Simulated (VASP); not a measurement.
# C (Fd-3m) in VASP: notebook

Runs on C. Level: PBEsol. Tasks: elastic constants.

All numbers are computed with VASP 6.6.1; they aren't measurements. Logs are shortened: lines on timing, memory, paths and dates and some standing lists are left out, and cuts for length are marked.

## Step 1: The cell of the first run

The structure is cubic, space group Fd-3m (No. 227). The conventional cell has a = 3.526 Å, b = 3.526 Å, c = 3.526 Å, α = 90.00°, β = 90.00°, γ = 90.00°. Within 2.0 Å of C (site symmetry -43m) lie 4 C at 1.53 Å.

## Step 2: Elastic constants, PBEsol

INCAR reads:

```
SYSTEM = C
  PREC = Accurate
  ENCUT = 600
  EDIFF = 1E-8
  ISMEAR = 0
  SIGMA = 0.01
  LREAL = .FALSE.
  LASPH = .TRUE.
  NELM = 60
  ALGO = Normal
  ISIF = 3
  LWAVE = .FALSE.
  LCHARG = .FALSE.
  GGA = PS
  NBANDS = 11
  IBRION = 6
  NFREE = 2
  POTIM = 0.015
  NSW = 1
```

KPOINTS reads:

```
Automatic mesh
0
G
  12 12 12
  0 0 0
```

POSCAR reads:

```
C
1.0
    0.0000000000      1.7630949044      1.7630949044
    1.7630949044      0.0000000000      1.7630949044
    1.7630949044      1.7630949044      0.0000000000
C
2
Direct
    0.5000000000      0.5000000000      0.5000000000
    0.7500000000      0.7500000000      0.7500000000
```

Potentials or basis: VASP PAW PBE potentials, release 64 (C).

On the command line:

```sh
$ cat potpaw_PBE.64/C/POTCAR > POTCAR
$ mpirun -np 1 vasp_std > vasp.out
```

OUTCAR:

```text
SYSTEM = C
   PREC = Accurate
   ENCUT = 600
   EDIFF = 1E-8
   ISMEAR = 0
   LREAL = .FALSE.
   LASPH = .TRUE.
   NELM = 60
   ISIF = 3
   GGA = PS
   IBRION = 6
   NFREE = 2
   POTIM = 0.015
   NSW = 1

 ion  position               nearest neighbor table
   1  0.500  0.500  0.500-   2 1.53   2 1.53   2 1.53   2 1.53
   2  0.750  0.750  0.750-   1 1.53   1 1.53   1 1.53   1 1.53

  LATTYP: Found a face centered cubic cell.
 ALAT       =     3.5261898088

  Lattice vectors:

 A1 = (   0.0000000000,   1.7630949044,   1.7630949044)
 A2 = (   1.7630949044,   0.0000000000,   1.7630949044)
 A3 = (   1.7630949044,   1.7630949044,   0.0000000000)

Analysis of symmetry for initial positions (statically):
=====================================================================
 Subroutine PRICEL returns:
 Original cell was already a primitive cell.

 Routine SETGRP: Setting up the symmetry group for a
 face centered cubic supercell.

 Subroutine GETGRP returns: Found 48 space group operations
 (whereof 24 operations were pure point group operations)
 out of a pool of 48 trial point group operations.

The static configuration has the point symmetry T_d .
 The point group associated with its full space group is O_h .

Analysis of symmetry for dynamics (positions and initial velocities):
=====================================================================
 Subroutine PRICEL returns:
 Original cell was already a primitive cell.

 Routine SETGRP: Setting up the symmetry group for a
 face centered cubic supercell.

 Subroutine GETGRP returns: Found 48 space group operations
 (whereof 24 operations were pure point group operations)
 out of a pool of 48 trial point group operations.

The dynamic configuration has the point symmetry T_d .
 The point group associated with its full space group is O_h .

 Subroutine INISYM returns: Found 48 space group operations
 (whereof 24 operations are pure point group operations),
 and found     1 'primitive' translations

----------------------------------------------------------------------------------------

                                     Primitive cell

  volume of cell :      10.9612

  direct lattice vectors                    reciprocal lattice vectors
     0.000000000  1.763094904  1.763094904    -0.283592221  0.283592221  0.283592221
     1.763094904  0.000000000  1.763094904     0.283592221 -0.283592221  0.283592221
     1.763094904  1.763094904  0.000000000     0.283592221  0.283592221 -0.283592221

  length of vectors
     2.493392726  2.493392726  2.493392726     0.491196136  0.491196136  0.491196136

  position of ions in fractional coordinates (direct lattice)
     0.500000000  0.500000000  0.500000000
     0.750000000  0.750000000  0.750000000

  ion indices of the primitive-cell ions
   primitive index   ion index
                 1           1
                 2           2

----------------------------------------------------------------------------------------

 KPOINTS: Automatic mesh

Automatic generation of k-mesh.
 Grid dimensions read from file:
 generate k-points for:   12   12   12

 Generating k-lattice:

  Cartesian coordinates                     Fractional coordinates (reciprocal lattice)
    -0.023632685  0.023632685  0.023632685     0.083333333  0.000000000  0.000000000
     0.023632685 -0.023632685  0.023632685     0.000000000  0.083333333  0.000000000
     0.023632685  0.023632685 -0.023632685     0.000000000  0.000000000  0.083333333
[... 113 lines left out ...]
  -------------------------------------------------------------------------------------
  Total        0.7877733      0.7877733      0.7877733     -0.0000000      0.0000000      0.0000000
  in kB      115.1475651    115.1475651    115.1475651     -0.0000000      0.0000000      0.0000000
  external PRESSURE =     115.1475651 kB  Pullay stress =       0.0000000 kB
[... 89 lines left out ...]
  FREE ENERGIE OF THE ION-ELECTRON SYSTEM (eV)
  ---------------------------------------------------
  free  energy   TOTEN  =       -19.2230080262 eV

  energy  without entropy=      -19.2230080262  energy(sigma->0) =      -19.22300803

[... ionic steps 4 to 12 ...]

--------------------------------------- Ionic step       13  -------------------------------------------

 number of electron       7.9999999 magnetization

------------------------ aborting loop because EDIFF is reached ----------------------------------------
[... 67 lines left out ...]
--------------------------------------- Ionic step       15  -------------------------------------------

 number of electron       7.9999999 magnetization

 Free energy of the ion-electron system (eV)
  ---------------------------------------------------
  ext. energy  EPLUGINS =         0.00000000
  ---------------------------------------------------
  free energy    TOTEN  =       -19.23912771 eV

  energy without entropy =      -19.23912771  energy(sigma->0) =      -19.23912771

 E-fermi :  10.5571     XC(G=0): -13.6028

 val. band max:       10.4474323435   @ k =   0.0000   0.0000   0.0000
 cond. band min:      14.3215055422   @ k =   0.3333   0.3333   0.0000
 fundamental gap:      3.8740731987
 Fermi energy:        10.5571478477

 k-point     1 :       0.0000    0.0000    0.0000
  band No.  band energies     occupation
      1     -11.7779      2.00000
      2       9.9731      2.00000
      3      10.2136      2.00000
      4      10.4474      2.00000
      5      15.6378      0.00000
      6      15.8400      0.00000
      7      16.0534      0.00000
      8      24.3673      0.00000
      9      29.6153      0.00000
     10      37.0627      0.00000
     11      37.0640      0.00000
[... 309 lines left out ...]
 k-point    24 :      -0.4167    0.1667    0.0000
  band No.  band energies     occupation
      1      -5.3729      2.00000
      2      -2.6838      2.00000
      3       4.5011      2.00000
      4       6.5113      2.00000
      5      17.7721      0.00000
      6      20.5167      0.00000
      7      21.8606      0.00000
      8      25.8490      0.00000
      9      29.9871      0.00000
     10      34.7286      0.00000
     11      35.2016      0.00000

 [... further k-points ...]
[... 5 lines left out ...]
  --------------------------------------------------------------------------------------
  -------------------------------------------------------------------------------------
  Total        0.7902387      0.7952607      0.7952607      0.0000000     -0.0810382      0.0000000
  in kB      115.5079359    116.2419948    116.2419948      0.0000000    -11.8452290      0.0000000
  external PRESSURE =     115.9973085 kB  Pullay stress =       0.0000000 kB
[... 17 lines left out ...]
  FREE ENERGIE OF THE ION-ELECTRON SYSTEM (eV)
  ---------------------------------------------------
  free  energy   TOTEN  =       -19.2391277147 eV

  energy  without entropy=      -19.2391277147  energy(sigma->0) =      -19.23912771

 INTERNAL STRAIN TENSORS FROM STRAINED CELLS
 ============================================

 INTERNAL STRAIN TENSOR FOR ION    1 for displacements in x,y,z  (eV/Angst):
          X           Y           Z          XY          YZ          ZX
  --------------------------------------------------------------------------------
  x     0.00000     0.00000     0.00000     0.00000     5.40434     0.00000
  y    -0.00000     0.00000     0.00000     0.00000     0.00000     5.40425
  z    -0.00000     0.00000     0.00000     5.40560    -0.00000     0.00000

 INTERNAL STRAIN TENSORS FROM DISPLACED ATOMS
 ============================================

 INTERNAL STRAIN TENSOR FOR ION    1 for displacements in x,y,z  (eV/Angst):
          X           Y           Z          XY          YZ          ZX
  --------------------------------------------------------------------------------
  x     0.00000    -0.00000    -0.00000     0.00000     5.40389     0.00000
  y    -0.00000     0.00000    -0.00000     0.00000     0.00000     5.40389
  z    -0.00000    -0.00000     0.00000     5.40389     0.00000     0.00000

 INTERNAL STRAIN TENSOR FOR ION    2 for displacements in x,y,z  (eV/Angst):
          X           Y           Z          XY          YZ          ZX
  --------------------------------------------------------------------------------
  x     0.00000     0.00000     0.00000     0.00000    -5.40389     0.00000
  y     0.00000     0.00000     0.00000     0.00000     0.00000    -5.40389
  z     0.00000     0.00000     0.00000    -5.40389     0.00000     0.00000

 Eigenvectors and eigenvalues of the dynamical matrix
 ----------------------------------------------------

   1 f  =   40.194451 THz   252.549185 2PiTHz 1340.742573 cm-1   166.230818 meV
             X         Y         Z           dx          dy          dz
      1.763095  1.763095  1.763095     0.707107    0.000000    0.000000
      2.644642  2.644642  2.644642    -0.707107    0.000000    0.000000
[... 16 lines left out ...]
   5 f  =    0.000000 THz     0.000000 2PiTHz    0.000000 cm-1     0.000000 meV
             X         Y         Z           dx          dy          dz
      1.763095  1.763095  1.763095     0.707107    0.000000    0.000000
      2.644642  2.644642  2.644642     0.707107    0.000000    0.000000

   6 f/i=    0.000000 THz     0.000001 2PiTHz    0.000007 cm-1     0.000001 meV
             X         Y         Z           dx          dy          dz
      1.763095  1.763095  1.763095     0.000000   -0.255712   -0.659251
      2.644642  2.644642  2.644642     0.000000   -0.255712   -0.659251

--------------------------------------------------------------------------------------------------------

 ELASTIC MODULI CONTR FROM IONIC RELAXATION (kBar)
 Direction    XX          YY          ZZ          XY          YZ          ZX
 --------------------------------------------------------------------------------
 XX          -0.0000     -0.0000     -0.0000      0.0000      0.0000      0.0000
 YY          -0.0000     -0.0000     -0.0000      0.0000      0.0000      0.0000
 ZZ          -0.0000     -0.0000     -0.0000      0.0000      0.0000      0.0000
 XY           0.0000      0.0000      0.0000   -107.5193      0.0000      0.0000
 YZ           0.0000      0.0000      0.0000      0.0000   -107.5193      0.0000
 ZX           0.0000      0.0000      0.0000      0.0000      0.0000   -107.5193
 --------------------------------------------------------------------------------

 TOTAL ELASTIC MODULI (kBar)
 Direction    XX          YY          ZZ          XY          YZ          ZX
 --------------------------------------------------------------------------------
 XX       11137.7253   1617.5108   1617.5108     -0.0000     -0.0000     -0.0000
 YY        1617.5108  11137.7253   1617.5108      0.0000     -0.0000     -0.0000
 ZZ        1617.5108   1617.5108  11137.7253      0.0000      0.0000      0.0000
 XY          -0.0000      0.0000      0.0000   6057.5015      0.0000      0.0000
 YZ          -0.0000     -0.0000      0.0000      0.0000   6057.5015      0.0000
 ZX          -0.0000     -0.0000      0.0000      0.0000      0.0000   6057.5015
 --------------------------------------------------------------------------------
```

It took 7.1 min on 1 thread of Intel Xeon 8259CL, shared host; peak memory 0.22 GiB.

What came out:

| Item | Value |
| --- | --- |
| Elastic constants C11, C12, C44 | 1125, 173, 606 GPa |
| Voigt bulk modulus | 491 GPa |
| Highest phonon frequency at Γ | 1341 cm⁻¹ |

Phonon frequencies in cm⁻¹ (negative: imaginary):
```
              q point           frequencies
(0.000, 0.000, 0.000)  0 0 0 1341 1341 1341
```

Elastic tensor in Voigt notation (GPa, in the Cartesian axes of the cell as first typed):
```
1125  173  173    0    0    0
 173 1125  173    0    0    0
 173  173 1125    0    0    0
   0    0    0  606    0    0
   0    0    0    0  606    0
   0    0    0    0    0  606
```

Clamped-ion elastic tensor (GPa):
```
1125  173  173    0    0    0
 173 1125  173    0    0    0
 173  173 1125    0    0    0
   0    0    0  617    0    0
   0    0    0    0  617    0
   0    0    0    0    0  617
```

On the elastic constants: the cell is under a pressure of 11.5 GPa, the mean of the first three numbers on the first "in kB" line of OUTCAR. With IBRION = 6, VASP's tables follow a convention in which the nine constants of the upper-left block (C11, C12, …, C33) lack the cell's pressure, while stability, moduli and sound speeds follow from the slopes of stress against strain, which include it. So 11.5 GPa was added to those nine, and the others, such as C44, are unchanged. That makes C11 1125 GPa in place of 1114, and the Voigt bulk modulus 491 GPa in place of 479. The table in the OUTCAR excerpt is as VASP printed it.

Caveat: the cell is under stress, which shifts elastic constants; the PAW data sets were made with another functional, which shifts forces and pressure a little.

## Step 3: Elastic constants, PBEsol

This run uses another cell than the first one, of 5.55 Å³/atom.

INCAR reads:

```
  ALGO = Normal
  EDIFF = 1E-8
  ENCUT = 600
  GGA = PS
  IBRION = 6
  ISIF = 3
  ISMEAR = 0
  LASPH = T
  LCHARG = T
  LREAL = F
  LWAVE = F
  NBANDS = 11
  NELM = 100
  NFREE = 2
  NSW = 1
  POTIM = 0.015
  PREC = Accurate
  SIGMA = 0.01
```

KPOINTS reads:

```
k-points
0
Gamma
  12 12 12
```

POSCAR reads:

```
C
1.0
    0.0000000000      1.7704521176      1.7704521176
    1.7704521176      0.0000000000      1.7704521176
    1.7704521176      1.7704521176      0.0000000000
C
2
Direct
    0.5000000000      0.5000000000      0.5000000000
    0.7500000000      0.7500000000      0.7500000000
```

Potentials or basis: VASP PAW PBE potentials, release 64 (C).

On the command line:

```sh
$ cat potpaw_PBE.64/C/POTCAR > POTCAR
$ mpirun -np 1 vasp_std > vasp.out
```

OUTCAR:

```text
EDIFF = 1E-8
   ENCUT = 600
   GGA = PS
   IBRION = 6
   ISIF = 3
   ISMEAR = 0
   LASPH = T
   LREAL = F
   NELM = 100
   NFREE = 2
   NSW = 1
   POTIM = 0.015
   PREC = Accurate

 ion  position               nearest neighbor table
   1  0.500  0.500  0.500-   2 1.53   2 1.53   2 1.53   2 1.53
   2  0.750  0.750  0.750-   1 1.53   1 1.53   1 1.53   1 1.53

  LATTYP: Found a face centered cubic cell.
 ALAT       =     3.5409042352

  Lattice vectors:

 A1 = (   0.0000000000,   1.7704521176,   1.7704521176)
 A2 = (   1.7704521176,   0.0000000000,   1.7704521176)
 A3 = (   1.7704521176,   1.7704521176,   0.0000000000)

Analysis of symmetry for initial positions (statically):
=====================================================================
 Subroutine PRICEL returns:
 Original cell was already a primitive cell.

 Routine SETGRP: Setting up the symmetry group for a
 face centered cubic supercell.

 Subroutine GETGRP returns: Found 48 space group operations
 (whereof 24 operations were pure point group operations)
 out of a pool of 48 trial point group operations.

The static configuration has the point symmetry T_d .
 The point group associated with its full space group is O_h .

Analysis of symmetry for dynamics (positions and initial velocities):
=====================================================================
 Subroutine PRICEL returns:
 Original cell was already a primitive cell.

[... 701 lines left out ...]
  in kB       55.3081188     55.9837693     55.9837693      0.0000000    -10.1322664      0.0000000
  external PRESSURE =      55.7585525 kB  Pullay stress =       0.0000000 kB
[... 17 lines left out ...]
  FREE ENERGIE OF THE ION-ELECTRON SYSTEM (eV)
  ---------------------------------------------------
  free  energy   TOTEN  =       -19.2470475205 eV

  energy  without entropy=      -19.2470475205  energy(sigma->0) =      -19.24704752

 INTERNAL STRAIN TENSORS FROM STRAINED CELLS
 ============================================

 INTERNAL STRAIN TENSOR FOR ION    1 for displacements in x,y,z  (eV/Angst):
          X           Y           Z          XY          YZ          ZX
  --------------------------------------------------------------------------------
  x     0.00000     0.00000     0.00000    -0.00000     4.68114     0.00000
  y    -0.00000     0.00000     0.00000     0.00000     0.00000     4.68103
  z    -0.00000     0.00000     0.00000     4.68237     0.00000    -0.00000

 INTERNAL STRAIN TENSORS FROM DISPLACED ATOMS
 ============================================

 INTERNAL STRAIN TENSOR FOR ION    1 for displacements in x,y,z  (eV/Angst):
          X           Y           Z          XY          YZ          ZX
  --------------------------------------------------------------------------------
  x    -0.00000     0.00000     0.00000     0.00000     4.68066     0.00000
  y     0.00000    -0.00000     0.00000     0.00000     0.00000     4.68066
  z     0.00000     0.00000    -0.00000     4.68066     0.00000     0.00000

 INTERNAL STRAIN TENSOR FOR ION    2 for displacements in x,y,z  (eV/Angst):
          X           Y           Z          XY          YZ          ZX
  --------------------------------------------------------------------------------
  x     0.00000     0.00000     0.00000     0.00000    -4.68066     0.00000
  y     0.00000     0.00000     0.00000     0.00000     0.00000    -4.68066
  z     0.00000     0.00000     0.00000    -4.68066     0.00000     0.00000

 Eigenvectors and eigenvalues of the dynamical matrix
 ----------------------------------------------------

   1 f  =   39.698265 THz   249.431558 2PiTHz 1324.191600 cm-1   164.178760 meV
             X         Y         Z           dx          dy          dz
      1.770452  1.770452  1.770452     0.000000   -0.707107    0.000000
      2.655678  2.655678  2.655678     0.000000    0.707107    0.000000
[... 21 lines left out ...]
   6 f  =    0.000000 THz     0.000000 2PiTHz    0.000000 cm-1     0.000000 meV
             X         Y         Z           dx          dy          dz
      1.770452  1.770452  1.770452     0.000000    0.000000    0.707107
      2.655678  2.655678  2.655678     0.000000    0.000000    0.707107

--------------------------------------------------------------------------------------------------------

 ELASTIC MODULI CONTR FROM IONIC RELAXATION (kBar)
 Direction    XX          YY          ZZ          XY          YZ          ZX
 --------------------------------------------------------------------------------
 XX          -0.0000      0.0000      0.0000      0.0000      0.0000      0.0000
 YY           0.0000     -0.0000      0.0000      0.0000      0.0000      0.0000
 ZZ           0.0000      0.0000     -0.0000      0.0000      0.0000      0.0000
 XY           0.0000      0.0000      0.0000    -81.6680      0.0000      0.0000
 YZ           0.0000      0.0000      0.0000      0.0000    -81.6680      0.0000
 ZX           0.0000      0.0000      0.0000      0.0000      0.0000    -81.6680
 --------------------------------------------------------------------------------

 TOTAL ELASTIC MODULI (kBar)
 Direction    XX          YY          ZZ          XY          YZ          ZX
 --------------------------------------------------------------------------------
 XX       10900.1589   1503.1131   1503.1131      0.0000      0.0000      0.0000
 YY        1503.1131  10900.1589   1503.1131      0.0000      0.0000     -0.0000
 ZZ        1503.1131   1503.1131  10900.1589      0.0000     -0.0000      0.0000
 XY           0.0000      0.0000      0.0000   5895.8293      0.0000      0.0000
 YZ           0.0000      0.0000     -0.0000      0.0000   5895.8293      0.0000
 ZX           0.0000     -0.0000      0.0000      0.0000      0.0000   5895.8293
 --------------------------------------------------------------------------------
```

Run time: 6.3 min. Hardware: 1 thread of Intel Xeon 8259CL, shared host; peak memory 0.22 GiB.

Results:

| Item | Value |
| --- | --- |
| Elastic constants C11, C12, C44 | 1096, 156, 590 GPa |
| Voigt bulk modulus | 469 GPa |
| Highest phonon frequency at Γ | 1324 cm⁻¹ |

Phonon frequencies in cm⁻¹ (negative: imaginary):
```
              q point           frequencies
(0.000, 0.000, 0.000)  0 0 0 1324 1324 1324
```

Elastic tensor in Voigt notation (GPa, in the Cartesian axes of the cell as first typed):
```
1096  156  156    0    0    0
 156 1096  156    0    0    0
 156  156 1096    0    0    0
   0    0    0  590    0    0
   0    0    0    0  590    0
   0    0    0    0    0  590
```

Clamped-ion elastic tensor (GPa):
```
1096  156  156    0    0    0
 156 1096  156    0    0    0
 156  156 1096    0    0    0
   0    0    0  598    0    0
   0    0    0    0  598    0
   0    0    0    0    0  598
```

On the elastic constants: here the cell is under a pressure of 5.5 GPa, so 5.5 GPa was added to the nine constants of the upper-left block (C11, C12, …, C33). The stress quoted in this step is from later in the run. That makes C11 1096 GPa in place of 1090, and the Voigt bulk modulus 469 GPa in place of 464. The table in the OUTCAR excerpt is as VASP printed it.

Caveat: the cell is under stress, which shifts elastic constants; the PAW data sets were made with another functional, which shifts forces and pressure a little.
